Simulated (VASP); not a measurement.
K27Br26Cl (a cell with a defect), 54 atoms in the cell. The cell holds a defect, 54 atoms: a = 14.001 Å, b = 14.001 Å, c = 14.001 Å, α = 60.00°, β = 60.00°, γ = 60.00°. 

```yaml
Program: VASP 6.6.1
Task: single point
Functional: PBE
Potentials_or_basis: VASP PAW PBE potentials, release 64 (K_sv, Cl, Br)
Cutoff: 520 eV
k_mesh: 2 × 2 × 2
Occupations: fermi-dirac, width 0.01 eV
Spin: no spin polarisation
Dipole_correction: no
Further_INCAR_settings: LREAL = Auto; ALGO = Normal; EDIFF = 1e-07; NBANDS = 249
```

Potentials or basis: VASP PAW PBE potentials, release 64 (K_sv, Cl, Br).

Command:

```bash
$ cat potpaw_PBE.64/K_sv/POTCAR potpaw_PBE.64/Cl/POTCAR potpaw_PBE.64/Br/POTCAR > POTCAR
$ mpirun -np 1 vasp_std > vasp.out
```

Hardware: 1 × NVIDIA H100 80GB with 1 thread of Intel Xeon 8481C, with other jobs on the host.

Task: How long does it take, and how much memory?

Result: Wall time 3.3 min on 1 × NVIDIA H100 80GB with 1 thread of Intel Xeon 8481C, on a shared host, peak memory 2.7 GiB. Counts: scf iterations 19, k points 3.
